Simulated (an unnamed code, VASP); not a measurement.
Two plane-wave programs on CoCN

Contents of INCAR:

```
ALGO     = Normal         # electronic algorithm
EDIFF    = 1E-6           # SCF threshold, eV
ENCUT    = 600            # plane-wave cutoff, eV
GGA      = PE             # functional
GGA_COMPAT= F            
ISIF     = 2              # what is computed and relaxed
ISMEAR   = 0              # smearing method
LASPH    = T              # aspherical terms in the spheres
LCHARG   = F              # write CHGCAR
LREAL    = F              # projectors in reciprocal space
LWAVE    = F              # write WAVECAR
NBANDS   = 16             # bands
NELM     = 120            # most SCF steps
PREC     = Accurate       # precision mode
SIGMA    = 0.1            # smearing width, eV
```

Contents of KPOINTS:

```
k-points
0
Gamma
  6 6 6
```

POSCAR

```
CoCN
1.0
    1.3531032325      0.7812145155      3.4812663921
   -1.3531032325      0.7812145155      3.4812663921
    0.0000000000     -1.5624290311      3.4812663921
Co C N
1 1 1
Direct
    0.9974950000      0.9974950000      0.9974950000
    0.5551223300      0.5551223300      0.5551223300
    0.4381660000      0.4381660000      0.4381660000
```

Input for the unnamed code:

```yaml
crystal:
  lattice:
    - [1.3531032325, 0.7812145155, 3.4812663921]
    - [-1.3531032325, 0.7812145155, 3.4812663921]
    - [0.0, -1.5624290311, 3.4812663921]
  atoms:
    - { symbol: Co, position: [0.997495, 0.997495, 0.997495] }
    - { symbol: C, position: [0.55512233, 0.55512233, 0.55512233] }
    - { symbol: "N", position: [0.438166, 0.438166, 0.438166] }
basis:
  ecutwfc: 420
kpoints:
  mp_grid: { grid: [6, 6, 6] }
hamiltonian:
  xc: pbe
scf:
  occupations: { method: gaussian, width: 0.1 }
  max_iter: 20
output:
  forces: true
  stress: true
  eigenvalues: true
```

Alike in both runs: task single point; functional PBE; k mesh 6 × 6 × 6; occupations gaussian, width 0.1 eV; no spin polarisation.

|  | VASP | unnamed code |
| --- | --- | --- |
| version | VASP 6.6.1 | unnamed code |
| potentials or method | VASP PAW PBE potentials, release 64 (Co, C, N), cutoff 600 eV | scalar-relativistic, plane waves, PAW |
| valence electrons in the cell | 18 | 26 |

```csv
,VASP,unnamed code,unnamed code less VASP
gap on the k mesh at the Fermi level (eV),none,none,-
rms of the force components (eV/Å),1.163,1.141,-0.0217
```

Atom by atom the forces differ by 0.023 eV/Å (rms over components). A gap of «none» marks a metal or a gap that the smearing closes. The functional is the same, so the differences come from potentials, cutoffs and numerics. VASP's potentials hold 18 valence electrons a cell and the unnamed code's 26, so a difference there can come from the potentials and not from the codes.

The k mesh is coarse, so the values compare programs but aren't converged. Noted on VASP's run: the standard files for N, O and F lose accuracy on very short bonds.

How long it took:

|  | unnamed code | VASP |
| --- | --- | --- |
| wall time | 3.6 s | not given |
| run on | 1 thread | 1 core |
| processor | not recorded | Intel Xeon 6975P-C |
| launch command | `dft run input.yaml --threads 1 --pin off --max-ram 1331MiB --backend cpu --events-out ev --progress --plain --runs-dir out` | `mpirun -np 1 vasp_std > vasp.out` |

Each run was timed once on a shared host, so it is rough. A run may also have computed things that aren't shown. The unnamed code was a development build. These times show the scale of the cost.
